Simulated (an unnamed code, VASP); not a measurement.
# One calculation of SiRu, two programs

INCAR

```
PREC = Accurate
ENCUT = 500
EDIFF = 1E-6
ISMEAR = -1
SIGMA = 0.05
LREAL = False
LASPH = True
NELM = 120
ALGO = Normal
ISIF = 2
LWAVE = False
LCHARG = False
GGA = CA
NBANDS = 16
GGA_COMPAT = False
```

Contents of KPOINTS:

```
regular mesh
0
Gamma
  9 9 9
```

File POSCAR:

```
SiRu
1.0
    2.8565946303      0.0000000000      0.0000000000
    0.0000000000      2.8565946303      0.0000000000
    0.0000000000      0.0000000000      2.8565946303
Ru Si
1 1
Direct
    0.0000000000      0.0000000000      0.0000000000
    0.5000000000      0.5000000000      0.5000000000
```

The input input.yaml:

```yaml
crystal:
  lattice:
    - [2.8565946303, 0.0, 0.0]
    - [0.0, 2.8565946303, 0.0]
    - [0.0, 0.0, 2.8565946303]
  atoms:
    - { symbol: Ru, position: [0.0, 0.0, 0.0] }
    - { symbol: Si, position: [0.5, 0.5, 0.5] }
kpoints:
  mp_grid: { grid: [9, 9, 9] }
scf:
  occupations: { method: fermi_dirac, width: 0.05 }
hamiltonian:
  xc: lda
  pseudopotentials: { kind: all_electron, lapw: { basis_error: 0.001 } }
output:
  forces: true
  stress: true
  eigenvalues: true
```

Change from the starting cell: volume scaled by 0.94.

Alike in both runs: task single point; functional LDA; k mesh 9 × 9 × 9; occupations fermi-dirac, width 0.05 eV; no spin polarisation.

|  | VASP | unnamed code |
| --- | --- | --- |
| version | VASP 6.6.1 | unnamed code |
| potentials or method | VASP PAW LDA potentials, release 64 (Ru_pv, Si), cutoff 500 eV | all-electron LAPW, scalar-relativistic |

The unnamed code gave:

```
gap on the k mesh at the Fermi level (eV) : none
pressure (GPa)                            : 12.6
```

**Question.** Estimate VASP's values.

**Answer.** gap on the k mesh at the Fermi level (eV): none; pressure (GPa): 13.4.

LDA's correlation is that of Perdew and Zunger in VASP and of Perdew and Wang (1992) in the unnamed code. A gap of «none» marks a metal or a gap that the smearing closes. The unnamed code ran all-electron here, and VASP with PAW potentials.

How long it took:

- unnamed code: 10 s of wall time on 1 thread of an Arm Neoverse N1, started by `dft run input.yaml --threads 1 --pin off --max-ram 3072MiB --backend cpu --events-out ev --progress --plain --runs-dir out`.

Each run was timed once on a host shared with other jobs, which can slow it. A run may also have computed things that aren't shown. The unnamed code was a development build.
